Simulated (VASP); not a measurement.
Runs of VASP 6.6.1 on Ta4O. The structure is that of space group P4/mmm (No. 123), or close to it. The cells are those of the table. 

| cell | gap on the mesh (eV) | pressure (GPa) | largest force (eV/Å) |
| --- | --- | --- | --- |
| a = 3.459, b = 3.459, c = 6.327 Å, 5 atoms | none | (a) | 4.93 |
| a = 3.159, b = 3.159, c = 7.585 Å, 5 atoms | none | -0.3 | 0.37 |
| a = 2.942, b = 2.942, c = 8.745 Å, 5 atoms | none | 8.2 | 2.06 |
| a = 3.255, b = 3.255, c = 7.145 Å, 5 atoms | none | 2.3 | 0.57 |

Alike in all rows: task single point; level PBEsol; potentials or basis VASP PAW PBE potentials, release 64 (Ta_pv, O); no spin polarisation; k mesh 16 × 16 × 8; cutoff (eV) 520; smearing gaussian 0.15 eV.

Q: Estimate the missing entries.

A: (a) 22.8.

Caveats: the PAW data sets were made with another functional, which shifts forces and pressure a little; spin-orbit coupling is left out, which moves the levels of the heavy elements; the stress differs along the axes, from -1 to 71 GPa (at least some runs); the stress differs along the axes, from -6 to 3 GPa (at least some runs); the stress differs along the axes, from -3 to 14 GPa (at least some runs); the stress differs along the axes, from -1 to 10 GPa (at least some runs).

A k mesh can miss the band edges, and the runs leave out spin-orbit coupling on Ta.

A gap of «none» marks levels without a gap at the run's occupations.

Run times: 4 timed runs behind this (PBEsol single point; inputs of 5 atoms) took 3.1 to 3.7 min of wall time each, on one MPI rank of Intel Xeon 6975P-C (Granite Rapids). Launch command: `mpirun -np 1 vasp_std > vasp.out`. The hosts were shared with other jobs.
